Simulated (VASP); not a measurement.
# W (Pm-3m) in VASP: relaxation of cell and atoms with PBEsol

Aim: the relaxation of cell and atoms of W with PBEsol.

All numbers are computed with VASP 6.6.1; they aren't measurements. Logs are shortened: lines on timing, memory, paths and dates and some standing lists are left out, and cuts for length are marked.

### 1 The cell of the first run

Symmetry: Pm-3m, No. 221, cubic system. Conventional cell: a = 2.590 Å, b = 2.590 Å, c = 2.590 Å, α = 90.00°, β = 90.00°, γ = 90.00°. Within 3.4 Å of W (site symmetry m-3m) lie 6 W at 2.59 Å.

This isn't the form of W at room conditions, which is bcc.

### 2 Relaxation of cell and atoms, PBEsol

Input file INCAR:

```
SYSTEM = W
ALGO = Normal
EDIFF = 1E-7
EDIFFG = -0.02
ENCUT = 500
GGA = PS
GGA_COMPAT = .FALSE.
IBRION = 2
ISIF = 3
ISMEAR = 1
LASPH = .TRUE.
LCHARG = .FALSE.
LREAL = .FALSE.
LWAVE = .FALSE.
NELM = 120
NELMIN = 4
NSW = 80
PREC = Accurate
SIGMA = 0.1
```

Input file KPOINTS:

```
k-points
0
G
  17 17 17
  0 0 0
```

Input file POSCAR:

```
W
1.0
    2.5900000000      0.0000000000      0.0000000000
    0.0000000000      2.5900000000      0.0000000000
    0.0000000000      0.0000000000      2.5900000000
W
1
Direct
    0.0000000000      0.0000000000      0.0000000000
```

Potentials or basis: VASP PAW PBE potentials, release 64 (W_sv).

Started as:

```bash
$ cat potpaw_PBE.64/W_sv/POTCAR > POTCAR
$ mpirun -np 1 vasp_std > vasp.out
```

OUTCAR:

```text
SYSTEM = W
   EDIFF = 1E-7
   EDIFFG = -0.02
   ENCUT = 500
   GGA = PS
   IBRION = 2
   ISIF = 3
   ISMEAR = 1
   LASPH = .TRUE.
   LREAL = .FALSE.
   NELM = 120
   NELMIN = 4
   NSW = 80
   PREC = Accurate

 ion  position               nearest neighbor table
   1  0.000  0.000  0.000-

  LATTYP: Found a simple cubic cell.
 ALAT       =     2.5900000000

  Lattice vectors:

 A1 = (   2.5900000000,   0.0000000000,   0.0000000000)
 A2 = (   0.0000000000,   2.5900000000,   0.0000000000)
 A3 = (   0.0000000000,   0.0000000000,   2.5900000000)

Analysis of symmetry for initial positions (statically):
=====================================================================
 Subroutine PRICEL returns:
 Original cell was already a primitive cell.

 Routine SETGRP: Setting up the symmetry group for a
 simple cubic supercell.

 Subroutine GETGRP returns: Found 48 space group operations
 (whereof 48 operations were pure point group operations)
 out of a pool of 48 trial point group operations.

The static configuration has the point symmetry O_h .

Analysis of symmetry for dynamics (positions and initial velocities):
=====================================================================
 Subroutine PRICEL returns:
 Original cell was already a primitive cell.

 Routine SETGRP: Setting up the symmetry group for a
 simple cubic supercell.

 Subroutine GETGRP returns: Found 48 space group operations
 (whereof 48 operations were pure point group operations)
 out of a pool of 48 trial point group operations.

The dynamic configuration has the point symmetry O_h .

 Subroutine INISYM returns: Found 48 space group operations
 (whereof 48 operations are pure point group operations),
 and found     1 'primitive' translations

----------------------------------------------------------------------------------------

                                     Primitive cell

  volume of cell :      17.3740

  direct lattice vectors                    reciprocal lattice vectors
     2.590000000  0.000000000  0.000000000     0.386100386  0.000000000  0.000000000
     0.000000000  2.590000000  0.000000000     0.000000000  0.386100386  0.000000000
     0.000000000  0.000000000  2.590000000     0.000000000  0.000000000  0.386100386

  length of vectors
     2.590000000  2.590000000  2.590000000     0.386100386  0.386100386  0.386100386

  position of ions in fractional coordinates (direct lattice)
     0.000000000  0.000000000  0.000000000

  ion indices of the primitive-cell ions
   primitive index   ion index
                 1           1

----------------------------------------------------------------------------------------

 KPOINTS: k-points

Automatic generation of k-mesh.
 Grid dimensions read from file:
 generate k-points for:   17   17   17

 Generating k-lattice:

  Cartesian coordinates                     Fractional coordinates (reciprocal lattice)
     0.022711787  0.000000000  0.000000000     0.058823529  0.000000000  0.000000000
     0.000000000  0.022711787  0.000000000     0.000000000  0.058823529  0.000000000
     0.000000000  0.000000000  0.022711787     0.000000000  0.000000000  0.058823529

  Length of vectors
     0.022711787  0.022711787  0.022711787

  Shift w.r.t. Gamma in fractional coordinates (k-lattice)
     0.000000000  0.000000000  0.000000000

 Subroutine IBZKPT returns following result:
 ===========================================

 Found    165 irreducible k-points:

 Following reciprocal coordinates:
            Coordinates               Weight
  0.000000  0.000000  0.000000      1.000000
  0.058824  0.000000  0.000000      6.000000
  0.117647  0.000000  0.000000      6.000000
  0.176471  0.000000  0.000000      6.000000
  0.235294  0.000000  0.000000      6.000000
  0.294118  0.000000  0.000000      6.000000
[... 16 lines left out ...]
  0.411765  0.117647  0.000000     24.000000
  0.470588  0.117647  0.000000     24.000000
 [... further k-points ...]
   k-points           NKPTS =    165   k-points in BZ     NKDIM =    165   number of bands    NBANDS=     11
   number of dos      NEDOS =    301   number of ions     NIONS =      1
   total plane-waves  NPLWV =   8000
   dimension x,y,z NGX =    20 NGY =   20 NGZ =   20
   dimension x,y,z NGXF=    40 NGYF=   40 NGZF=   40
   ions per type =               1
   NGX,Y,Z   is equivalent  to a cutoff of  12.84, 12.84, 12.84 a.u.
   NGXF,Y,Z  is equivalent  to a cutoff of  25.68, 25.68, 25.68 a.u.
 SYSTEM =  W
   PREC   = accura    normal or accurate (medium, high low for compatibility)
   ISTART =      0    job   : 0-new  1-cont  2-samecut
   ICHARG =      2    charge: 1-file 2-atom 10-const
   ISPIN  =      1    spin polarized calculation?
   LNONCOLLINEAR =      F non collinear calculations
   LSORBIT =      F    spin-orbit coupling
   LASPH  =      T    aspherical Exc in radial PAW
   ENCUT  =  500.0 eV  36.75 Ry    6.06 a.u.   4.72  4.72  4.72*2*pi/ulx,y,z
   NELM   =    120;   NELMIN=  4; NELMDL= -5     # of ELM steps
   EDIFF  = 0.1E-06   stopping-criterion for ELM
   LREAL  =      F    real-space projection
   EDIFFG = -.2E-01   stopping-criterion for IOM
   NSW    =     80    number of steps for IOM
   IBRION =      2    ionic relax: 0-MD 1-quasi-New 2-CG
   NFREE  =      1    steps in history (QN), initial steepest desc. (CG)
   ISIF   =      3    stress and relaxation
   ISYM   =      2    0-nonsym 1-usesym 2-fastsym
   POTIM  = 0.5000    time-step for ionic-motion
   TEBEG  =    0.0;   TEEND  =   0.0 temperature during run
   PSTRESS=    0.0 pullay stress
   NELECT =      14.0000    total number of electrons
   NUPDOWN=      -1.0000    fix difference up-down
   EMIN   =  10.00;   EMAX   =-10.00  energy-range for DOS
   EFERMI =   0.00;   METHOD = LEGACY
   ISMEAR =     1;   SIGMA  =   0.10  broadening in eV -4-tet -1-fermi 0-gaus
   EFERMI_NEDOS =   21; number of points for ismear=-14 and -15
   IALGO  =     38    algorithm
   IMIX   =      4    mixing-type and parameters
     AMIX     =   0.40;   BMIX     =  1.00
     AMIX_MAG =   1.60;   BMIX_MAG =  1.00
  volume/ion in A,a.u.               =      17.37       117.25
  Fermi-wavevector in a.u.,A,eV,Ry     =   1.523413  2.878834 31.576239  2.320788
  Thomas-Fermi vector in A             =   2.631860
   LORBIT       =      0    0 simple, 1 ext, 2 COOP (PROOUT), +10 PAW based schemes
   GGA     = PS    functional components
   LHFCALC =     F    Hartree Fock is set to
   AEXX    =    0.0000 exact exchange contribution
   IVDW    =     0    specifies the selected vdW correction
   LEPSILON=     F    determine dielectric tensor
   LRPA    =     F    only Hartree local field effects (RPA)
 conjugate gradient relaxation of ions
 non-spin polarized calculation
 Methfessel and Paxton  Order N= 1 SIGMA  =   0.10
  energy-cutoff  :      500.00
  volume of cell :       17.37
 maximum number of plane-waves:       461
 NGX is ok and might be reduce to    20

--------------------------------------- Ionic step        1  -------------------------------------------

 number of electron      14.0000003 magnetization

 Free energy of the ion-electron system (eV)
  ---------------------------------------------------
  ext. energy  EPLUGINS =         0.00000000
  ---------------------------------------------------
  free energy    TOTEN  =       -12.29795517 eV

  energy without entropy =      -12.29748261  energy(sigma->0) =      -12.29779765

------------------------ aborting loop because EDIFF is reached ----------------------------------------

  FORCE on cell =-STRESS in cart. coord.  units (eV):
  Direction    XX          YY          ZZ          XY          YZ          ZX
  --------------------------------------------------------------------------------------
  -------------------------------------------------------------------------------------
  Total        0.5946490      0.5946490      0.5946490      0.0000000      0.0000000      0.0000000
  in kB       54.8367813     54.8367813     54.8367813      0.0000000      0.0000000      0.0000000
  external PRESSURE =      54.8367813 kB  Pullay stress =       0.0000000 kB
[... 55 lines left out ...]
  energy  without entropy=      -12.2560079196  energy(sigma->0) =      -12.25643397

--------------------------------------- Ionic step        3  -------------------------------------------

 number of electron      14.0000004 magnetization

 Free energy of the ion-electron system (eV)
  ---------------------------------------------------
  ext. energy  EPLUGINS =         0.00000000
  ---------------------------------------------------
  free energy    TOTEN  =       -12.30457320 eV

  energy without entropy =      -12.30385990  energy(sigma->0) =      -12.30433544

 E-fermi :   9.6043     XC(G=0): -12.9795

 val. band max:        9.5943049218   @ k =   0.3529   0.2941   0.1765
 cond. band min:       9.6073617270   @ k =   0.4118   0.2941   0.1176
 fundamental gap:      0.0130568052
 Fermi energy:         9.6042775363

 k-point     1 :       0.0000    0.0000    0.0000
  band No.  band energies     occupation
      1     -64.4608      2.00000
      2     -28.0234      2.00000
      3     -28.0234      2.00000
      4     -28.0234      2.00000
      5       0.8407      2.00000
      6       5.1042      2.00000
      7       5.1042      2.00000
      8      14.4711      0.00000
      9      14.4711      0.00000
     10      14.4711      0.00000
     11      24.4692      0.00000
[... 309 lines left out ...]
 k-point    24 :       0.4706    0.1176    0.0000
  band No.  band energies     occupation
      1     -64.3390      2.00000
      2     -29.3805      2.00000
      3     -28.0831      2.00000
      4     -27.8815      2.00000
      5       4.8539      2.00000
      6       6.5874      2.00000
      7       7.5674      2.00000
      8      10.6350     -0.00000
      9      11.5597     -0.00000
     10      14.2765      0.00000
     11      19.0946      0.00000

 [... further k-points ...]
[... 5 lines left out ...]
  --------------------------------------------------------------------------------------
  -------------------------------------------------------------------------------------
  Total       -0.0137458     -0.0137458     -0.0137458      0.0000000      0.0000000     -0.0000000
  in kB       -1.2387351     -1.2387351     -1.2387351      0.0000000      0.0000000     -0.0000000
  external PRESSURE =      -1.2387351 kB  Pullay stress =       0.0000000 kB
[... 16 lines left out ...]
  FREE ENERGIE OF THE ION-ELECTRON SYSTEM (eV)
  ---------------------------------------------------
  free  energy   TOTEN  =       -12.3045732013 eV

  energy  without entropy=      -12.3038599029  energy(sigma->0) =      -12.30433544

 reached required accuracy - stopping structural energy minimisation
```

It took 27 s on 1 thread of Intel Xeon 8481C, shared host; peak memory 0.16 GiB.

Results:

- Free energy: -12.3046 eV
- Relaxed volume: 17.78 Å³/atom
- Relaxed cell: a = 2.610 Å, b = 2.610 Å, c = 2.610 Å, α = 90.00°, β = 90.00°, γ = 90.00°
- Space group after relaxing (to 0.1 Å): Pm-3m (No. 221)
- Energy gained by relaxing: 6.6 meV/atom
- Ionic steps: 3
- Pressure after relaxing: -0.1 GPa
- Band gap on the k mesh: zero (bands 7 and 8 overlap by 2.72 eV)

The path:
```tsv
step	energy change (eV)	largest force (eV/Å)	pressure (GPa)	volume (Å³)
1	0.0000	0.0000	5.48	17.37
2	0.0413	0.0000	-12.71	18.91
3	-0.0066	0.0000	-0.12	17.78
```

Final structure:
```
CELL_PARAMETERS angstrom
2.60996 0.00000 0.00000
0.00000 2.60996 0.00000
0.00000 0.00000 2.60996
ATOMIC_POSITIONS crystal
W 0.00000 0.00000 0.00000
```

Levels at points of the mesh, in eV from the Fermi level:
```
           k point  band 4  band 5  band 6  band 7  band 8  band 9  band 10  band 11
(0.00, 0.00, 0.00)  -37.63   -8.76   -4.50   -4.50    4.87    4.87     4.87    14.86
```

Caveat: the PAW data sets were made with another functional, which shifts forces and pressure a little; spin-orbit coupling is left out, which moves the levels of the heavy elements.
